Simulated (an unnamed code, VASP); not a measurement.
One calculation of Ge, two programs

```
CELL_PARAMETERS angstrom
0.00000 2.87120 2.78634
2.87120 0.00000 2.78634
2.87120 2.87120 0.00000
ATOMIC_POSITIONS crystal
Ge 0.50000 0.50000 0.50000
Ge 0.75000 0.75000 0.75000
```

Change from the starting cell: strain +0.015 along x and y, -0.015 along z, atoms carried along.

Alike in both runs: task single point; functional PBE; k mesh 14 × 14 × 14; occupations gaussian, width 0.15 eV; no spin polarisation.

```csv
,VASP,unnamed code
version,VASP 6.6.1,unnamed code
potentials or method,"VASP PAW PBE potentials, release 64 (Ge_d)","scalar-relativistic, plane waves, PAW"
plane-wave cutoff (eV),520,420
valence electrons in the cell,28,28
```

The unnamed code gave:

| Property | Result |
| --- | --- |
| gap on the k mesh at the Fermi level (eV) | 0.17 |
| least direct gap on the mesh (eV) | 0.22 |
| pressure (GPa) | 2.6 |
| traceless stress, the component that is largest in VASP (GPa) | 1.31 |

Question: What did VASP give for the same quantities?

Answer: gap on the k mesh at the Fermi level (eV): 0.17; least direct gap on the mesh (eV): 0.22; pressure (GPa): 2.5; traceless stress, the component that is largest in VASP (GPa): 1.31.

Run times:

|  | VASP | unnamed code |
| --- | --- | --- |
| wall time | not given | 8.4 s |
| run on | 1 core | 1 thread |
| processor | Intel Xeon 6975P-C (Granite Rapids) | AMD EPYC 7R43 (Zen 3) |
| launch command | `mpirun -np 1 vasp_std > vasp.out` | `dft run input.yaml --threads 1 --pin off --max-ram 2560MiB --backend cpu --events-out ev --progress --plain --runs-dir out` |

Each run was timed once on a host shared with other jobs, which can slow it. A run may also have computed things that aren't shown. The unnamed code was a development build.
